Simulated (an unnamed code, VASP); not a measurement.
**SrCr: VASP beside the unnamed code**

File INCAR:

```
ALGO     = Normal         # electronic algorithm
EDIFF    = 1E-6           # SCF threshold, eV
EDIFFG   = -0.04          # ionic threshold
ENCUT    = 600            # plane-wave cutoff, eV
GGA      = PE             # functional
IBRION   = 2              # ionic algorithm
ISIF     = 3              # what is computed and relaxed
ISMEAR   = 0              # smearing method
ISPIN    = 2              # spin polarisation
LASPH    = T              # aspherical terms in the spheres
LCHARG   = F              # write CHGCAR
LMAXMIX  = 4              # l up to which the mixer works
LORBIT   = 11             # projections on sites
LREAL    = F              # projectors in reciprocal space
LWAVE    = F              # write WAVECAR
MAGMOM   = 0 4.1          # initial moments
NELM     = 150            # most SCF steps
NSW      = 90             # ionic steps
PREC     = Accurate       # precision mode
SIGMA    = 0.1            # smearing width, eV
```

Contents of KPOINTS:

```
k-points
0
Gamma
  6 6 4
```

POSCAR

```
SrCr
1.0
    3.2829202153      0.0000000000      0.0000000000
    0.0000000000      3.2829202153      0.0000000000
    0.0000000000      0.0000000000      4.3029704251
Sr Cr
1 1
Direct
    0.5000000000      0.5000000000      0.5000000000
    0.0000000000      0.0000000000      0.0000000000
```

Input for the unnamed code:

```yaml
crystal:
  lattice:
    - [3.2829202153, 0.0, 0.0]
    - [0.0, 3.2829202153, 0.0]
    - [0.0, 0.0, 4.3029704251]
  atoms:
    - { symbol: Sr, position: [0.5, 0.5, 0.5] }
    - { symbol: Cr, position: [0.0, 0.0, 0.0], spin: 4.1 }
basis:
  ecutwfc: 420
kpoints:
  mp_grid: { grid: [6, 6, 4] }
hamiltonian:
  xc: pbe
scf:
  occupations: { method: gaussian, width: 0.1 }
  lower_state_search: "off"
output:
  forces: true
  stress: true
  eigenvalues: true
  populations: true
magnetization:
  spin_polarized: true
relax:
  adjacent_minimum: "off"
  f_tol: 0.04
  max_steps: 70
  cell: { stress_tol: 0.4 }
```

Alike in both runs: task relaxation of cell and atoms; functional PBE; k mesh 6 × 6 × 4; occupations gaussian, width 0.1 eV; collinear spin.

|  | VASP | unnamed code |
| --- | --- | --- |
| version | VASP 6.6.1 | unnamed code |
| potentials or method | VASP PAW PBE potentials, release 64 (Sr_sv, Cr_pv), cutoff 600 eV | scalar-relativistic, plane waves, PAW |
| valence electrons in the cell | 22 | 24 |

VASP gave:

| Property | Result |
| --- | --- |
| gap on the k mesh at the Fermi level, each at its own relaxed structure (eV) | none |
| net moment per atom (μB) | 2.49 |
| size of the moment on the site where the two differ most (μB) | 4.04 |
| relaxed volume (Å³/atom) | 32.53 |
| relaxed length of the cell vector where the two differ most in proportion (Å) | 4.061 |

**Question.** Which values does the unnamed code return?

**Answer.** gap on the k mesh at the Fermi level, each at its own relaxed structure (eV): none; net moment per atom (μB): 2.48; size of the moment on the site where the two differ most (μB): 4.41; relaxed volume (Å³/atom): 32.68; relaxed length of the cell vector where the two differ most in proportion (Å): 4.022.

Site moments also hang on the region over which each program counts them. A gap of «none» marks a metal or a gap that the smearing closes. VASP's potentials hold 22 valence electrons a cell and the unnamed code's 24, so a difference there can come from the potentials and not from the codes.

The k mesh is coarse, so the values compare programs but aren't converged. Noted on VASP's run: the volume moved by over 15 %.

Time and hardware:

|  | VASP | unnamed code |
| --- | --- | --- |
| wall time | not given | 35 s |
| run on | 1 core | 1 thread |
| processor | Intel Xeon 6975P-C (Granite Rapids) | Intel Xeon Platinum 8488C (Sapphire Rapids) |
| launch command | `mpirun -np 1 vasp_std > vasp.out` | `dft run input.yaml --threads 1 --pin off --max-ram 2560MiB --backend cpu --events-out ev --progress --plain --runs-dir out` |

Each time is that of a single run on a shared host, so it is rough. The unnamed code's time covers its whole relaxation, of 10 steps. The unnamed code was a development build. These times show the scale of the cost.
